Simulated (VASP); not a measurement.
Wanted: the native input for a VASP 6.6.1 run.

```
Task                   : single point
Functional             : PBE
Potentials or basis    : VASP PAW PBE potentials, release 64 (Ni_sv_GW, O)
Cutoff                 : 700 eV
k mesh                 : 10 × 10 × 10
Occupations            : gaussian, width 0.05 eV
Spin                   : collinear spin, antiferromagnetic start
Starting moments       : [1.83, -1.83, 0.0, 0.0] μB
Hubbard terms          : Ni d U = 6.2 eV
Dipole correction      : no
Further INCAR settings : ALGO = Normal; EDIFF = 1e-06; NBANDS = 36
```

The structure of NiO lies in POSCAR:

```
NiO
1.0
   -2.0859016414     -2.0859016414      4.1718032828
   -4.1718032828     -2.0859016414      2.0859016414
   -2.0859016414     -4.1718032828      2.0859016414
Ni O
2 2
Direct
    0.0000000000      0.0000000000      0.0000000000
    0.5000000000      0.5000000000      0.5000000000
    1.2500000005     -0.7499999995     -0.7499999995
    1.7499999995     -0.2500000005     -0.2500000005
```

One way to write it, as run:

INCAR

```
PREC = Accurate
ENCUT = 700
EDIFF = 1E-6
ISMEAR = 0
SIGMA = 0.05
LREAL = F
LASPH = T
NELM = 200
ALGO = Normal
ISIF = 2
LWAVE = F
LCHARG = T
ISPIN = 2
MAGMOM = 1.83 -1.83 0 0
LORBIT = 11
LMAXMIX = 4
LDAU = T
LDAUTYPE = 2
LDAUL = 2 -1
LDAUU = 6.2 0
LDAUJ = 0 0
LDAUPRINT = 1
GGA = PE
LELF = T
LVHAR = T
NBANDS = 36
GGA_COMPAT = F
```

KPOINTS

```
Automatic mesh
0
Gamma
  10 10 10
```

Potentials or basis: VASP PAW PBE potentials, release 64 (Ni_sv_GW, O).

The run is started by

```bash
$ cat potpaw_PBE.64/Ni_sv_GW/POTCAR potpaw_PBE.64/O/POTCAR > POTCAR
$ mpirun -np 1 vasp_std > vasp.out
```

It gave:

```yaml
Pressure: 9.1 GPa
Band_gap_on_the_k_mesh: 3.19 eV
Net_moment: 0.00 μB per cell
Site_moments: Ni +1.73, -1.73; O +0.00 μB
Valence_electrons_inside_the_program's_atomic_spheres: Ni 16.13; O 5.04
```

Caveat: the cell stands under pressure.

Run time: 24 min on 1 thread of Intel(R) Xeon(R) Platinum 8488C (Sapphire Rapids) (shared host), peak memory 0.67 GiB.
